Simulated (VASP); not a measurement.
# Ni (C2/c) in VASP: notebook

Ni is run at these levels: revPBE; tasks: single point.

Program: VASP 6.6.1. These are calculated values, not measurements. Logs are shortened: lines on timing, memory, paths and dates and some standing lists are left out, and cuts for length are marked.

## Step 1: The cell of the first run

The typed cell holds 2 atoms: a = 4.188 Å, b = 4.188 Å, c = 2.401 Å, α = 97.88°, β = 97.88°, γ = 147.43°.

## Step 2: Single point, revPBE (volume scaled by 0.88)

The input, INCAR:

```
ALGO     = Normal         # electronic algorithm
EDIFF    = 1E-6           # SCF threshold, eV
ENCUT    = 520            # plane-wave cutoff, eV
GGA      = RE             # functional
ISIF     = 2              # what is computed and relaxed
ISMEAR   = -1             # smearing method
LASPH    = T              # aspherical terms in the spheres
LCHARG   = F              # write CHGCAR
LREAL    = F              # projectors in reciprocal space
LWAVE    = F              # write WAVECAR
NBANDS   = 17             # bands
NELM     = 100            # most SCF steps
PREC     = Accurate       # precision mode
SIGMA    = 0.1            # smearing width, eV
```

The input, KPOINTS:

```
k-points
0
Gamma
  17 17 16
```

The input, POSCAR:

```
Ni
1.0
   -2.8422862248      2.8425995604      1.1744739021
    2.8425995604     -2.8422862248      1.1744739021
    1.4806546496      1.4806546496     -1.1739000273
Ni
2
Direct
    0.0000209121      0.9999790879      0.0000000000
    0.7499790879      0.2500209121      0.5000000000
```

Potentials or basis: VASP PAW PBE potentials, release 64 (Ni).

Command:

```bash
cat potpaw_PBE.64/Ni/POTCAR > POTCAR
mpirun -np 1 vasp_std > vasp.out
```

OUTCAR:

```text
EDIFF = 1E-6
   ENCUT = 520
   GGA = RE
   ISIF = 2
   ISMEAR = -1
   LASPH = T
   LREAL = F
   NELM = 100
   PREC = Accurate

 ion  position               nearest neighbor table
   1  0.000  1.000  0.000-   2 2.34   2 2.34   2 2.34   2 2.34   2 2.87   2 2.87   2 2.87   2 2.87

   2  0.750  0.250  0.500-   1 2.34   1 2.34   1 2.34   1 2.34   1 2.87   1 2.87   1 2.87   1 2.87

  LATTYP: Found a base centered monoclinic cell.
 ALAT       =     2.3489478460
 B/A-ratio  =     3.4226569107
 C/A-ratio  =     1.0219750583
 COS(beta)  =    -0.4888451019

  Lattice vectors:

 A1 = (  -2.8422862248,   2.8425995604,   1.1744739021)
 A2 = (   2.8425995604,  -2.8422862248,   1.1744739021)
 A3 = (   1.4806546496,   1.4806546496,  -1.1739000273)

Analysis of symmetry for initial positions (statically):
=====================================================================
 Subroutine PRICEL returns:
 Original cell was already a primitive cell.

 Routine SETGRP: Setting up the symmetry group for a
 base centered monoclinic supercell.

 Subroutine GETGRP returns: Found  4 space group operations
 (whereof  2 operations were pure point group operations)
 out of a pool of  4 trial point group operations.

The static configuration has the point symmetry C_2 .
 The point group associated with its full space group is C_2h.

Analysis of symmetry for dynamics (positions and initial velocities):
=====================================================================
 Subroutine PRICEL returns:
 Original cell was already a primitive cell.

 Routine SETGRP: Setting up the symmetry group for a
 base centered monoclinic supercell.

 Subroutine GETGRP returns: Found  4 space group operations
 (whereof  2 operations were pure point group operations)
 out of a pool of  4 trial point group operations.

The dynamic configuration has the point symmetry C_2 .
 The point group associated with its full space group is C_2h.

 Subroutine INISYM returns: Found  4 space group operations
 (whereof  2 operations are pure point group operations),
 and found     1 'primitive' translations

----------------------------------------------------------------------------------------

                                     Primitive cell

  volume of cell :      19.7740

  direct lattice vectors                    reciprocal lattice vectors
    -2.842286225  2.842599560  1.174473902     0.080791372  0.256696401  0.425677510
     2.842599560 -2.842286225  1.174473902     0.256696401  0.080791372  0.425677510
     1.480654650  1.480654650 -1.173900027     0.337652758  0.337652758 -0.000090082

  length of vectors
     4.187881588  4.187881588  2.400566112     0.503608609  0.503608609  0.477513119

  position of ions in fractional coordinates (direct lattice)
     0.000020912  0.999979088  0.000000000
     0.749979088  0.250020912  0.500000000

  ion indices of the primitive-cell ions
   primitive index   ion index
                 1           1
                 2           2

----------------------------------------------------------------------------------------

 KPOINTS: k-points

Automatic generation of k-mesh.
 Grid dimensions read from file:
 generate k-points for:   17   17   16

 Generating k-lattice:

  Cartesian coordinates                     Fractional coordinates (reciprocal lattice)
     0.004752434  0.015099788  0.025039854     0.058823529 -0.000000000  0.000000000
     0.015099788  0.004752434  0.025039854    -0.000000000  0.058823529  0.000000000
     0.021103297  0.021103297 -0.000005630     0.000000000  0.000000000  0.062500000

  Length of vectors
     0.029624036  0.029624036  0.029844570

  Shift w.r.t. Gamma in fractional coordinates (k-lattice)
     0.000000000  0.000000000  0.000000000

 Subroutine IBZKPT returns following result:
 ===========================================

 Found   1233 irreducible k-points:

 Following reciprocal coordinates:
            Coordinates               Weight
  0.000000  0.000000  0.000000      1.000000
  0.058824  0.000000  0.000000      4.000000
  0.117647  0.000000  0.000000      4.000000
  0.176471  0.000000  0.000000      4.000000
  0.235294  0.000000  0.000000      4.000000
  0.294118  0.000000 -0.000000      4.000000
[... 16 lines left out ...]
 -0.176471  0.058824  0.000000      4.000000
 -0.117647  0.058824  0.000000      4.000000
 [... further k-points ...]
   k-points           NKPTS =   1233   k-points in BZ     NKDIM =   1233   number of bands    NBANDS=     17
   number of dos      NEDOS =    301   number of ions     NIONS =      2
   total plane-waves  NPLWV =  18432
   dimension x,y,z NGX =    32 NGY =   32 NGZ =   18
   dimension x,y,z NGXF=    64 NGYF=   64 NGZF=   36
   ions per type =               2
   NGX,Y,Z   is equivalent  to a cutoff of  12.70, 12.70, 12.47 a.u.
   NGXF,Y,Z  is equivalent  to a cutoff of  25.41, 25.41, 24.93 a.u.
 SYSTEM =  unknown system
   PREC   = accura    normal or accurate (medium, high low for compatibility)
   ISTART =      0    job   : 0-new  1-cont  2-samecut
   ICHARG =      2    charge: 1-file 2-atom 10-const
   ISPIN  =      1    spin polarized calculation?
   LNONCOLLINEAR =      F non collinear calculations
   LSORBIT =      F    spin-orbit coupling
   LASPH  =      T    aspherical Exc in radial PAW
   ENCUT  =  520.0 eV  38.22 Ry    6.18 a.u.   7.79  7.79  4.46*2*pi/ulx,y,z
   NELM   =    100;   NELMIN=  2; NELMDL= -5     # of ELM steps
   EDIFF  = 0.1E-05   stopping-criterion for ELM
   LREAL  =      F    real-space projection
   EDIFFG = 0.1E-04   stopping-criterion for IOM
   NSW    =      0    number of steps for IOM
   IBRION =     -1    ionic relax: 0-MD 1-quasi-New 2-CG
   NFREE  =      0    steps in history (QN), initial steepest desc. (CG)
   ISIF   =      2    stress and relaxation
   ISYM   =      2    0-nonsym 1-usesym 2-fastsym
   POTIM  = 0.5000    time-step for ionic-motion
   TEBEG  =    0.0;   TEEND  =   0.0 temperature during run
   PSTRESS=    0.0 pullay stress
   NELECT =      20.0000    total number of electrons
   NUPDOWN=      -1.0000    fix difference up-down
   EMIN   =  10.00;   EMAX   =-10.00  energy-range for DOS
   EFERMI =   0.00;   METHOD = LEGACY
   ISMEAR =    -1;   SIGMA  =   0.10  broadening in eV -4-tet -1-fermi 0-gaus
   EFERMI_NEDOS =   21; number of points for ismear=-14 and -15
   IALGO  =     38    algorithm
   IMIX   =      4    mixing-type and parameters
     AMIX     =   0.40;   BMIX     =  1.00
     AMIX_MAG =   1.60;   BMIX_MAG =  1.00
  volume/ion in A,a.u.               =       9.89        66.72
  Fermi-wavevector in a.u.,A,eV,Ry     =   1.643311  3.105408 36.742161  2.700473
  Thomas-Fermi vector in A             =   2.733467
   LORBIT       =      0    0 simple, 1 ext, 2 COOP (PROOUT), +10 PAW based schemes
   GGA     = RE    functional components
   LHFCALC =     F    Hartree Fock is set to
   AEXX    =    0.0000 exact exchange contribution
   IVDW    =     0    specifies the selected vdW correction
   LEPSILON=     F    determine dielectric tensor
   LRPA    =     F    only Hartree local field effects (RPA)
 non-spin polarized calculation
  energy-cutoff  :      520.00
  volume of cell :       19.77
 maximum number of plane-waves:       553
   NGX = 15   NGY = 15   NGZ =  9

 number of electron      19.9999988 magnetization

 Free energy of the ion-electron system (eV)
  ---------------------------------------------------
  ext. energy  EPLUGINS =         0.00000000
  ---------------------------------------------------
  free energy    TOTEN  =        -9.72662787 eV

  energy without entropy =       -9.57044473  energy(sigma->0) =       -9.64853630

 E-fermi :  10.7632     XC(G=0): -13.7337

 val. band max:       10.7624795794   @ k =  -0.2353   0.3529   0.4375
 cond. band min:      10.7633002741   @ k =   0.2941   0.2941  -0.0000
 fundamental gap:      0.0008206947
 Fermi energy:        10.7631646483

 k-point     1 :       0.0000    0.0000    0.0000
  band No.  band energies     occupation
      1       1.2129      2.00000
      2       5.7705      2.00000
      3       8.1412      2.00000
      4       8.5002      2.00000
      5       8.9659      2.00000
      6       8.9815      2.00000
[... 9 lines left out ...]
     16      37.0540      0.00000
     17      39.1907      0.00000

 k-point     2 :       0.0588    0.0000    0.0000
  band No.  band energies     occupation
      1       1.3558      2.00000
      2       5.8561      2.00000
      3       8.1714      2.00000
      4       8.5350      2.00000
      5       8.9242      2.00000
      6       8.9508      2.00000
[... 9 lines left out ...]
     16      36.1979      0.00000
     17      37.6506      0.00000

 k-point     3 :       0.1176    0.0000    0.0000
  band No.  band energies     occupation
      1       1.7775      2.00000
      2       6.0943      2.00000
      3       8.1982      2.00000
      4       8.5553      2.00000
      5       8.5818      2.00000
      6       8.8039      2.00000
[... 9 lines left out ...]
     16      34.6414      0.00000
     17      36.5449      0.00000

 k-point     4 :       0.1765    0.0000    0.0000
  band No.  band energies     occupation
      1       2.4539      2.00000
      2       6.4176      2.00000
      3       7.8102      2.00000
      4       8.3123      2.00000
      5       8.5434      2.00000
      6       8.6898      2.00000
[... 9 lines left out ...]
     16      32.8944      0.00000
     17      35.4016      0.00000
[... 343 lines left out ...]
      1       2.5827      2.00000
      2       6.3358      2.00000
      3       7.7737      2.00000
      4       8.2047      2.00000
      5       8.5157      2.00000
      6       8.7417      2.00000
[... 9 lines left out ...]
     16      32.9946      0.00000
     17      35.0954      0.00000

 k-point    23 :      -0.1765    0.0588    0.0000
  band No.  band energies     occupation
      1       1.8790      2.00000
      2       6.0305      2.00000
      3       8.1457      2.00000
      4       8.4638      2.00000
      5       8.5838      2.00000
      6       8.7851      2.00000
[... 9 lines left out ...]
     16      34.7312      0.00000
     17      35.7824      0.00000

 k-point    24 :      -0.1176    0.0588    0.0000
  band No.  band energies     occupation
      1       1.4251      2.00000
      2       5.8122      2.00000
      3       8.1426      2.00000
      4       8.5321      2.00000
      5       8.9226      2.00000
      6       8.9754      2.00000
[... 9 lines left out ...]
     16      35.7778      0.00000
     17      37.3443      0.00000

 [... further k-points ...]

------------------------ aborting loop because EDIFF is reached ----------------------------------------

  FORCE on cell =-STRESS in cart. coord.  units (eV):
  Direction    XX          YY          ZZ          XY          YZ          ZX
  --------------------------------------------------------------------------------------
  -------------------------------------------------------------------------------------
  Total        3.9174137      3.9174137      3.7834950      0.0647475     -0.0030021     -0.0030021
  in kB      317.4060565    317.4060565    306.5553767      5.2461266     -0.2432393     -0.2432402
  external PRESSURE =     313.7891632 kB  Pullay stress =       0.0000000 kB

 VOLUME and BASIS-vectors are now :
 -----------------------------------------------------------------------------
  energy-cutoff  :      520.00
  volume of cell :       19.77
      direct lattice vectors                 reciprocal lattice vectors
    -2.842286225  2.842599560  1.174473902     0.080791372  0.256696401  0.425677510
     2.842599560 -2.842286225  1.174473902     0.256696401  0.080791372  0.425677510
     1.480654650  1.480654650 -1.173900027     0.337652758  0.337652758 -0.000090082

 POSITION                                       TOTAL-FORCE (eV/Angst)
 -----------------------------------------------------------------------------------
      2.84248     -2.84217      1.17447         0.001982     -0.001982      0.000000
     -0.68062      2.16159      0.58752        -0.001982      0.001982     -0.000000
 -----------------------------------------------------------------------------------
    total drift:                               -0.000000     -0.000000      0.000000

  FREE ENERGIE OF THE ION-ELECTRON SYSTEM (eV)
  ---------------------------------------------------
  free  energy   TOTEN  =        -9.7266278705 eV

  energy  without entropy=       -9.5704447336  energy(sigma->0) =       -9.64853630
```

Run time: 6.4 min. Hardware: 1 thread of Oxide Virtual Turin-like, shared host; peak memory 0.41 GiB.

Results:

```
Free energy            : -9.7266 eV
Pressure               : 31.4 GPa
Band gap on the k mesh : zero (band 10 reaches 11.02 eV, above the bottom of band 11 at 10.15 eV)
```

Forces in eV/Å, atoms in the order of the input:
```
Ni   0.002 -0.002  0.000
Ni  -0.002  0.002  0.000
```

Levels at points of the mesh, in eV from the Fermi level:
```tsv
k point	band 7	band 8	band 9	band 10	band 11	band 12	band 13	band 14
(0.00, 0.00, 0.00)	-1.70	-1.50	-0.69	-0.65	-0.61	-0.01	6.33	23.28
(0.00, 0.00, 0.50)	-0.63	-0.63	0.07	0.07	2.59	2.59	11.52	11.52
```

Caveat: the cell differs from its parent crystal (volume scaled by 0.88); the PAW data sets were made with another functional, which shifts forces and pressure a little; the run has no spin polarisation.

## Step 3: Single point, revPBE

This run uses another cell than the first one, of 11.24 Å³/atom, 1.136 times its volume.

The input, INCAR:

```
PREC = Accurate
ENCUT = 520
EDIFF = 1E-7
ISMEAR = -1
SIGMA = 0.1
LREAL = F
LASPH = T
NELM = 100
ALGO = Normal
ISIF = 2
LWAVE = F
LCHARG = T
GGA = RE
LELF = T
LVHAR = T
ISYM = 0
NBANDS = 17
```

The input, KPOINTS:

```
regular mesh
0
Gamma
  15 15 10
```

The input, POSCAR:

```
Ni
1.0
   -2.9660166606      2.9663436363      1.2256011131
    2.9663436363     -2.9660166606      1.2256011131
    1.5451105245      1.5451105245     -1.2250022564
Ni
2
Direct
    0.0000209121      0.9999790879      0.0000000000
    0.7499790879      0.2500209121      0.5000000000
```

Potentials or basis: VASP PAW PBE potentials, release 64 (Ni).

Command:

```bash
cat potpaw_PBE.64/Ni/POTCAR > POTCAR
mpirun -np 1 vasp_std > vasp.out
```

Run time: 8.1 min. Hardware: 1 thread of Oxide Virtual Turin-like, shared host; peak memory 0.43 GiB.

Results (log left out):

```
Free energy            : -9.9616 eV
Pressure               : 0.2 GPa
Band gap on the k mesh : zero (band 10 reaches 9.07 eV, above the bottom of band 11 at 8.37 eV)
```

Stress tensor (GPa, compression positive):
```
0.18 0.06 0.00
0.06 0.18 0.00
0.00 0.00 0.10
```

Levels at points of the mesh, in eV from the Fermi level:
| k point | band 8 | band 9 | band 10 | band 11 | band 12 | band 13 |
| --- | --- | --- | --- | --- | --- | --- |
| (0.00, 0.00, 0.00) | -1.26 | -0.55 | -0.51 | -0.40 | -0.03 | 5.43 |
| (0.00, 0.00, 0.50) | -0.52 | 0.04 | 0.04 | 2.29 | 2.29 | 10.59 |

Caveat: the PAW data sets were made with another functional, which shifts forces and pressure a little; the run has no spin polarisation. Spin polarisation is off, so any magnetic state and its effect on volume and gap are missing.

## Step 4: Single point, revPBE (volume scaled by 1.04)

The input, INCAR:

```
  PREC = Accurate
  ENCUT = 520
  EDIFF = 1E-6
  ISMEAR = -1
  SIGMA = 0.1
  LREAL = F
  LASPH = T
  NELM = 100
  ALGO = Normal
  ISIF = 2
  LWAVE = F
  LCHARG = F
  GGA = RE
  NBANDS = 17
```

The input, KPOINTS:

```
regular mesh
0
Gamma
  17 17 16
```

The input, POSCAR:

```
Ni
1.0
   -3.0050476715      3.0053789501      1.2417292931
    3.0053789501     -3.0050476715      1.2417292931
    1.5654432578      1.5654432578     -1.2411225558
Ni
2
Direct
    0.0000209121      0.9999790879      0.0000000000
    0.7499790879      0.2500209121      0.5000000000
```

Command:

```bash
cat potpaw_PBE.64/Ni/POTCAR > POTCAR
mpirun -np 1 vasp_std > vasp.out
```

Wall time 15 min (1 thread of Oxide Virtual Turin-like, shared host); peak memory 0.48 GiB.

The run converged. Its results:

```yaml
Free_energy: -9.9437 eV
Pressure: -6.1 GPa
Band_gap_on_the_k_mesh: zero (band 10 reaches 8.53 eV, above the bottom of band 11 at 7.87 eV)
```

Stress tensor (GPa, compression positive):
```
-6.23 -0.01 -0.02
-0.01 -6.23 -0.02
-0.02 -0.02 -5.93
```

Levels at points of the mesh, in eV from the Fermi level:
```csv
k point,band 7,band 8,band 9,band 10,band 11,band 12,band 13,band 14
"(0.00, 0.00, 0.00)",-1.34,-1.19,-0.52,-0.49,-0.32,-0.03,5.18,21.54
"(0.00, 0.00, 0.50)",-0.50,-0.50,0.04,0.04,2.21,2.21,10.33,10.33
```

Caveat: the cell differs from its parent crystal (volume scaled by 1.04); the PAW data sets were made with another functional, which shifts forces and pressure a little; the run has no spin polarisation. Spin polarisation is off, so any magnetic state and its effect on volume and gap are missing.

(Part 1 of 2 ends here.)
